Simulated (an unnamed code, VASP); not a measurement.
## BAs in VASP and in the unnamed code

Contents of INCAR:

```
  PREC = Accurate
  ENCUT = 600
  EDIFF = 1E-6
  ISMEAR = -1
  SIGMA = 0.05
  LREAL = False
  LASPH = True
  NELM = 100
  ALGO = Normal
  ISIF = 3
  LWAVE = False
  LCHARG = False
  GGA = CA
  IBRION = 2
  NSW = 60
  EDIFFG = -0.01
```

Contents of KPOINTS:

```
regular mesh
0
Gamma
  12 8 6
```

POSCAR

```
BAs
1.0
    2.1275493300      0.0000000000      0.0000000000
    0.0000000000      3.1740629400      0.0000000000
    0.0000000000      0.0000000000      4.9509801800
B As
1 1
Direct
    0.0000000000      0.5000000000      0.0000000000
    0.5000000000      0.5000000000      0.5000000000
```

input.yaml

```yaml
crystal:
  lattice:
    - [2.12754933, 0.0, 0.0]
    - [0.0, 3.17406294, 0.0]
    - [0.0, 0.0, 4.95098018]
  atoms:
    - { symbol: B, position: [0.0, 0.5, 0.0] }
    - { symbol: As, position: [0.5, 0.5, 0.5] }
hamiltonian:
  xc: lda
  pseudopotentials: { kind: paw }
kpoints:
  mp_grid: { grid: [12, 8, 6] }
scf:
  occupations: { method: fermi_dirac, width: 0.05 }
output:
  forces: true
  stress: true
  eigenvalues: true
relax:
  f_tol: 0.01
  max_steps: 40
  cell: { stress_tol: 0.05 }
```

Alike in both runs: task relaxation of cell and atoms; functional LDA; k mesh 12 × 8 × 6; occupations fermi-dirac, width 0.05 eV; no spin polarisation.

|  | VASP | unnamed code |
| --- | --- | --- |
| version | VASP 6.6.1 | unnamed code |
| potentials or method | VASP PAW LDA potentials, release 64 (B, As) | unnamed-code PAW |
| plane-wave cutoff (eV) | 600 | 420 |
| valence electrons in the cell | 8 | 18 |

|  | VASP | unnamed code | unnamed code less VASP |
| --- | --- | --- | --- |
| gap on the k mesh at the Fermi level, each at its own relaxed structure (eV) | none | none | - |
| relaxed volume (Å³/atom) | 12.37 | 12.32 | -0.057 |
| relaxed cell length with the largest relative difference (Å) | 3.121 | 3.115 | -0.0058 |

LDA's correlation is that of Perdew and Zunger in VASP and of Perdew and Wang (1992) in the unnamed code. A gap of «none» marks a metal or a gap that the smearing closes. VASP's potentials hold 8 valence electrons a cell and the unnamed code's 18, so a difference there can come from the potentials and not from the codes.

Noted on VASP's run: the volume moved by over 15 %. Noted on the unnamed code's run: the volume moved by over 15 %; the plane-wave basis is chosen anew once the cell has moved, so the energies of steps on either side of that aren't comparable.

Cost of the runs:

|  | VASP | unnamed code |
| --- | --- | --- |
| wall time | not given | 36 s |
| run on | 1 core | 2 threads |
| processor | Intel Xeon 6975P-C (Granite Rapids) | Arm Neoverse V2 |
| launch command | `mpirun -np 1 vasp_std > vasp.out` | `dft run input.yaml --threads 2 --pin off --max-ram 5632MiB --backend cpu --events-out ev --progress --plain --runs-dir out` |

Each time is that of a single run on a host shared with other jobs, which can slow it. The unnamed code's time covers its whole relaxation, of 25 steps. The unnamed code was a development build.
